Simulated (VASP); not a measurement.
# Sr (I4/mmm) in VASP: a series of runs

Runs on Sr. Level: PBE. Tasks: single point.

Everything below comes from runs of VASP 6.6.1. Logs are shortened: lines on timing, memory, paths and dates and some standing lists are left out, and cuts for length are marked.

## (1) The cell of the first run

It takes space group I4/mmm (No. 139, tetragonal). Conventional cell: a = 4.475 Å, b = 4.475 Å, c = 6.085 Å, α = 90.00°, β = 90.00°, γ = 90.00°. Within 5.8 Å of Sr (site symmetry 4/mmm) lie 12 Sr at 4.39 to 4.47 Å.

## (2) Single point, PBE (strain +0.040 along x and y, +0.000 along z)

Contents of INCAR:

```
SYSTEM = Sr
ALGO     = Fast           ! electronic algorithm
EDIFF    = 1E-6           ! SCF threshold, eV
ENCUT    = 520            ! plane-wave cutoff, eV
GGA      = PE             ! functional
ISIF     = 2              ! what is computed and relaxed
ISMEAR   = 0              ! smearing method
LASPH    = .True.         ! aspherical terms in the spheres
LCHARG   = .False.        ! write CHGCAR
LREAL    = .False.        ! projectors in reciprocal space
LWAVE    = .False.        ! write WAVECAR
NBANDS   = 11             ! bands
NELM     = 100            ! most SCF steps
PREC     = Accurate       ! precision mode
SIGMA    = 0.15           ! smearing width, eV
```

Contents of KPOINTS:

```
k-points
0
Gamma
  14 14 14
  0 0 0
```

Contents of POSCAR:

```
Sr
1.0
    0.0000000000      3.1640440000      3.0423500000
    3.1640440000      0.0000000000      3.0423500000
    3.1640440000      3.1640440000      0.0000000000
Sr
1
Direct
    0.0000000000      0.0000000000      0.0000000000
```

Potentials or basis: VASP PAW PBE potentials, release 64 (Sr_sv).

On the command line:

```
$ cat potpaw_PBE.64/Sr_sv/POTCAR > POTCAR
$ mpirun -np 1 vasp_std > vasp.out
```

OUTCAR:

```text
SYSTEM = Sr
   EDIFF = 1E-6
   ENCUT = 520
   GGA = PE
   ISIF = 2
   ISMEAR = 0
   LASPH = .True.
   LREAL = .False.
   NELM = 100
   PREC = Accurate

 ion  position               nearest neighbor table
   1  0.000  0.000  0.000-

  LATTYP: Found a body centered tetragonal cell.
 ALAT       =     4.4746339367
 C/A-ratio  =     1.3598207331

  Lattice vectors:

 A1 = (   0.0000000000,  -3.1640440000,  -3.0423500000)
 A2 = (   0.0000000000,   3.1640440000,  -3.0423500000)
 A3 = (   3.1640440000,   0.0000000000,   3.0423500000)

Analysis of symmetry for initial positions (statically):
=====================================================================
 Subroutine PRICEL returns:
 Original cell was already a primitive cell.

 Routine SETGRP: Setting up the symmetry group for a
 body centered tetragonal supercell.

 Subroutine GETGRP returns: Found 16 space group operations
 (whereof 16 operations were pure point group operations)
 out of a pool of 16 trial point group operations.

The static configuration has the point symmetry D_4h.

Analysis of symmetry for dynamics (positions and initial velocities):
=====================================================================
 Subroutine PRICEL returns:
 Original cell was already a primitive cell.

 Routine SETGRP: Setting up the symmetry group for a
 body centered tetragonal supercell.

 Subroutine GETGRP returns: Found 16 space group operations
 (whereof 16 operations were pure point group operations)
 out of a pool of 16 trial point group operations.

The dynamic configuration has the point symmetry D_4h.

 Subroutine INISYM returns: Found 16 space group operations
 (whereof 16 operations are pure point group operations),
 and found     1 'primitive' translations

----------------------------------------------------------------------------------------

                                     Primitive cell

  volume of cell :      60.9150

  direct lattice vectors                    reciprocal lattice vectors
     0.000000000  3.164044000  3.042350000    -0.158025615  0.158025615  0.164346640
     3.164044000  0.000000000  3.042350000     0.158025615 -0.158025615  0.164346640
     3.164044000  3.164044000  0.000000000     0.158025615  0.158025615 -0.164346640

  length of vectors
     4.389426837  4.389426837  4.474633937     0.277405855  0.277405855  0.277405855

[... 84 lines left out ...]
   ISIF   =      2    stress and relaxation
   ISYM   =      2    0-nonsym 1-usesym 2-fastsym
   POTIM  = 0.5000    time-step for ionic-motion
   TEBEG  =    0.0;   TEEND  =   0.0 temperature during run
   PSTRESS=    0.0 pullay stress
   NELECT =      10.0000    total number of electrons
   NUPDOWN=      -1.0000    fix difference up-down
   EMIN   =  10.00;   EMAX   =-10.00  energy-range for DOS
   EFERMI =   0.00;   METHOD = LEGACY
   ISMEAR =     0;   SIGMA  =   0.15  broadening in eV -4-tet -1-fermi 0-gaus
   EFERMI_NEDOS =   21; number of points for ismear=-14 and -15
   IALGO  =     68    algorithm
   IMIX   =      4    mixing-type and parameters
     AMIX     =   0.40;   BMIX     =  1.00
     AMIX_MAG =   1.60;   BMIX_MAG =  1.00
  volume/ion in A,a.u.               =      60.91       411.07
  Fermi-wavevector in a.u.,A,eV,Ry     =   0.896396  1.693944 10.932642  0.803526
  Thomas-Fermi vector in A             =   2.018849
   LORBIT       =      0    0 simple, 1 ext, 2 COOP (PROOUT), +10 PAW based schemes
   GGA     = PE    functional components
   LHFCALC =     F    Hartree Fock is set to
   AEXX    =    0.0000 exact exchange contribution
   IVDW    =     0    specifies the selected vdW correction
   LEPSILON=     F    determine dielectric tensor
   LRPA    =     F    only Hartree local field effects (RPA)
 non-spin polarized calculation
 RMM-DIIS sequential band-by-band and
 Gauss-broadening in eV      SIGMA  =   0.15
  energy-cutoff  :      520.00
  volume of cell :       60.91
 maximum number of plane-waves:      1660
 NGX is ok and might be reduce to    36

 number of electron      10.0000000 magnetization

 Free energy of the ion-electron system (eV)
  ---------------------------------------------------
  ext. energy  EPLUGINS =         0.00000000
  ---------------------------------------------------
  free energy    TOTEN  =        -1.62425748 eV

  energy without entropy =       -1.60794480  energy(sigma->0) =       -1.61610114

 E-fermi :   1.2327     XC(G=0):  -7.0488

 val. band max:        1.2291054282   @ k =  -0.4286   0.2143   0.0000
 cond. band min:       1.2334335685   @ k =   0.5000   0.0714   0.0000
 fundamental gap:      0.0043281403
 Fermi energy:         1.2327406642

 k-point     1 :       0.0000    0.0000    0.0000
  band No.  band energies     occupation
      1     -35.5809      2.00000
      2     -17.4818      2.00000
      3     -17.4818      2.00000
      4     -17.4797      2.00000
      5      -2.2387      2.00000
      6       3.4205      0.00000
      7       3.4205      0.00000
      8       3.6039      0.00000
      9       4.6387      0.00000
     10       4.9175      0.00000
     11       8.0543      0.00000
[... 309 lines left out ...]
 k-point    24 :       0.2857    0.1429    0.0000
  band No.  band energies     occupation
      1     -35.5756      2.00000
      2     -17.5497      2.00000
      3     -17.5032      2.00000
      4     -17.4979      2.00000
      5      -1.1688      2.00000
      6       2.4235      0.00000
      7       3.4945      0.00000
      8       3.6841      0.00000
      9       4.2752      0.00000
     10       5.0924      0.00000
     11       7.9683      0.00000

 [... further k-points ...]

------------------------ aborting loop because EDIFF is reached ----------------------------------------

  FORCE on cell =-STRESS in cart. coord.  units (eV):
  Direction    XX          YY          ZZ          XY          YZ          ZX
  --------------------------------------------------------------------------------------
  -------------------------------------------------------------------------------------
  Total       -0.4087932     -0.4087932     -0.3496488      0.0000000      0.0000000      0.0000000
  in kB      -10.7520198    -10.7520198     -9.1964133      0.0000000      0.0000000      0.0000000
  external PRESSURE =     -10.2334843 kB  Pullay stress =       0.0000000 kB

 VOLUME and BASIS-vectors are now :
 -----------------------------------------------------------------------------
  energy-cutoff  :      520.00
  volume of cell :       60.91
      direct lattice vectors                 reciprocal lattice vectors
     0.000000000  3.164044000  3.042350000    -0.158025615  0.158025615  0.164346640
     3.164044000  0.000000000  3.042350000     0.158025615 -0.158025615  0.164346640
     3.164044000  3.164044000  0.000000000     0.158025615  0.158025615 -0.164346640

 POSITION                                       TOTAL-FORCE (eV/Angst)
 -----------------------------------------------------------------------------------
      0.00000      0.00000      0.00000         0.000000      0.000000      0.000000
 -----------------------------------------------------------------------------------
    total drift:                               -0.000000     -0.000000     -0.000000

  FREE ENERGIE OF THE ION-ELECTRON SYSTEM (eV)
  ---------------------------------------------------
  free  energy   TOTEN  =        -1.6242574818 eV

  energy  without entropy=       -1.6079447969  energy(sigma->0) =       -1.61610114
```

OSZICAR:

```text
N       E                     dE             d eps       ncg     rms          rms(c)
DAV:   1     0.359998505991E+02    0.36000E+02   -0.46606E+03  5376   0.772E+02
DAV:   2     0.160667047371E+00   -0.35839E+02   -0.35246E+02  6253   0.149E+02
DAV:   3    -0.153954449718E+01   -0.17002E+01   -0.16788E+01  8195   0.240E+01
DAV:   4    -0.161676494095E+01   -0.77220E-01   -0.76970E-01  6954   0.459E+00
DAV:   5    -0.161856159680E+01   -0.17967E-02   -0.17965E-02  7731   0.569E-01    0.105E+01
RMM:   6    -0.162201030486E+01   -0.34487E-02   -0.68388E-03  5652   0.958E-01    0.592E+00
RMM:   7    -0.162410638644E+01   -0.20961E-02   -0.13423E-02  6004   0.140E+00    0.290E-01
RMM:   8    -0.162416449244E+01   -0.58106E-04   -0.22803E-03  7218   0.369E-01    0.618E-02
RMM:   9    -0.162423462558E+01   -0.70133E-04   -0.47174E-04  8602   0.103E-01    0.387E-02
RMM:  10    -0.162425648954E+01   -0.21864E-04   -0.77488E-05  8346   0.450E-02    0.311E-02
RMM:  11    -0.162425698517E+01   -0.49563E-06   -0.33333E-05  8411   0.289E-02    0.487E-03
RMM:  12    -0.162425748176E+01   -0.49659E-06   -0.46344E-06  7174   0.977E-03
   1 F= -.16242575E+01 E0= -.16161011E+01  d E =-.163127E-01
```

stdout:

```text
POSCAR found type information on POSCAR Sr
 POSCAR found :  1 types and       1 ions
 scaLAPACK will be used
 LDA part: xc-table for (Slater+PW92), standard interpolation
 POSCAR, INCAR and KPOINTS ok, starting setup
 FFT: planning ... GRIDC
 FFT: planning ... GRID_SOFT
 FFT: planning ... GRID
 WAVECAR not read
 entering main loop
WARNING in EDDRMM: call to ZHEGV failed, returncode =   8  4      6
WARNING in EDDRMM: call to ZHEGV failed, returncode =   8  4      6
```

Run time: 9 min. Hardware: 1 thread of Intel Xeon 8259CL, shared host; peak memory 0.29 GiB.

Results:

```
Free energy            : -1.6243 eV
Pressure               : -1.0 GPa
Band gap on the k mesh : zero (bands 5 and 6 overlap by 0.15 eV)
```

Stress tensor (GPa, compression positive):
```
-1.08  0.00  0.00
 0.00 -1.08  0.00
 0.00  0.00 -0.92
```

Levels at points of the mesh, in eV from the Fermi level:
```tsv
k point	band 2	band 3	band 4	band 5	band 6	band 7	band 8	band 9
(0.00, 0.00, 0.00)	-18.71	-18.71	-18.71	-3.47	2.19	2.19	2.37	3.41
(0.50, 0.00, 0.00)	-18.85	-18.74	-18.73	-1.06	-0.02	1.99	2.23	4.40
(0.50, 0.50, 0.00)	-18.84	-18.77	-18.77	-0.45	0.38	1.08	4.47	4.67
(0.50, 0.00, 0.50)	-18.84	-18.76	-18.76	-0.56	0.47	0.77	4.44	4.64
```

Caveat: the cell differs from its parent crystal (strain +0.040 along x and y, +0.000 along z).

## (3) Single point, PBE (strain +0.080 along x and y, +0.000 along z)

Contents of INCAR:

```
PREC     = Accurate       # precision mode
ENCUT    = 520            # plane-wave cutoff, eV
EDIFF    = 1E-6           # SCF threshold, eV
ISMEAR   = 0              # smearing method
SIGMA    = 0.15           # smearing width, eV
LREAL    = False          # projectors in reciprocal space
LASPH    = True           # aspherical terms in the spheres
NELM     = 80             # most SCF steps
ALGO     = Fast           # electronic algorithm
ISIF     = 2              # what is computed and relaxed
LWAVE    = False          # write WAVECAR
LCHARG   = False          # write CHGCAR
GGA      = PE             # functional
NBANDS   = 11             # bands
```

Contents of KPOINTS:

```
Automatic mesh
0
Gamma
  14 14 14
```

Contents of POSCAR:

```
Sr
1.0
    0.0000000000      3.2857380000      3.0423500000
    3.2857380000      0.0000000000      3.0423500000
    3.2857380000      3.2857380000      0.0000000000
Sr
1
Direct
    0.0000000000      0.0000000000      0.0000000000
```

Potentials or basis: VASP PAW PBE potentials, release 64 (Sr_sv).

On the command line:

```
$ cat potpaw_PBE.64/Sr_sv/POTCAR > POTCAR
$ mpirun -np 1 vasp_std > vasp.out
```

Run time: 9.3 min. Hardware: 1 thread of Intel Xeon 8259CL, shared host; peak memory 0.3 GiB.

The run converged. Its results:

```
Free energy            : -1.5835 eV
Pressure               : -1.6 GPa
Band gap on the k mesh : zero (bands 5 and 6 overlap by 0.23 eV)
```

Stress tensor (GPa, compression positive):
```
-1.63  0.00  0.00
 0.00 -1.63  0.00
 0.00  0.00 -1.41
```

Levels at points of the mesh, in eV from the Fermi level:
```tsv
k point	band 2	band 3	band 4	band 5	band 6	band 7	band 8	band 9
(0.00, 0.00, 0.00)	-18.87	-18.87	-18.87	-3.35	2.07	2.07	2.40	3.10
(0.50, 0.00, 0.00)	-18.97	-18.89	-18.88	-1.01	-0.07	1.83	2.26	4.06
(0.50, 0.50, 0.00)	-18.96	-18.92	-18.92	-0.30	0.39	1.15	4.19	4.19
(0.50, 0.00, 0.50)	-18.96	-18.91	-18.89	-0.54	0.56	0.57	4.04	4.27
```

Caveat: the cell differs from its parent crystal (strain +0.080 along x and y, +0.000 along z).

(Part 1 of 2 ends here.)

The gap in the log of VASP goes by the Fermi energy; the results here count the filled bands.